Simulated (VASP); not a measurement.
Wanted: the native input for a VASP 6.6.1 run.

| Property | Result |
| --- | --- |
| Task | relaxation of cell and atoms |
| Functional | PBEsol |
| Potentials or basis | VASP PAW PBE potentials, release 64 (B, N) |
| Cutoff | 600 eV |
| k mesh | 12 × 12 × 6 |
| Occupations | gaussian, width 0.02 eV |
| Spin | no spin polarisation |
| Dipole correction | no |
| Further INCAR settings | ALGO = Normal; EDIFF = 1e-07; IBRION = 2; EDIFFG = -0.002; NSW = 100; ISIF = 3 |

The structure of BN lies in POSCAR:

```
BN
1.0
    2.5500000000      0.0000000000      0.0000000000
   -1.2750000000      2.2083647797      0.0000000000
    0.0000000000      0.0000000000      4.2100000000
B N
2 2
Direct
    0.3333333333      0.6666666667      0.0000000000
    0.6666666667      0.3333333333      0.5000000000
    0.3333333333      0.6666666667      0.3740000000
    0.6666666667      0.3333333333      0.8740000000
```

The input as run:

INCAR

```
SYSTEM = BN
PREC = Accurate ; ENCUT = 600
EDIFF = 1E-7 ; ISMEAR = 0
SIGMA = 0.02 ; LREAL = .FALSE.
LASPH = .TRUE. ; NELM = 120
ALGO = Normal ; ISIF = 3
LWAVE = .FALSE. ; LCHARG = .FALSE.
GGA = PS ; IBRION = 2
NSW = 100 ; EDIFFG = -0.002
GGA_COMPAT = .FALSE. ; NELMIN = 4
```

KPOINTS

```
regular mesh
0
G
  12 12 6
  0 0 0
```

Potentials or basis: VASP PAW PBE potentials, release 64 (B, N).

Command:

```console
$ cat potpaw_PBE.64/B/POTCAR potpaw_PBE.64/N/POTCAR > POTCAR
$ mpirun -np 1 vasp_std > vasp.out
```

It gave:

- Relaxed volume: 5.88 Å³/atom
- Relaxed cell: a = 2.542 Å, b = 2.542 Å, c = 4.204 Å, α = 90.00°, β = 90.00°, γ = 120.00°
- Space group after relaxing (to 0.1 Å): P6_3mc (No. 186)
- Energy gained by relaxing: 0.5 meV/atom
- Ionic steps: 5
- Pressure after relaxing: 0.0 GPa
- Band gap on the k mesh: 4.95 eV (least direct gap 8.22 eV)

Caveat: the PAW data sets were made with another functional, which shifts forces and pressure a little.

It took 50 s on 1 thread of Intel Xeon 8481C, on a shared host, peak memory 0.15 GiB.
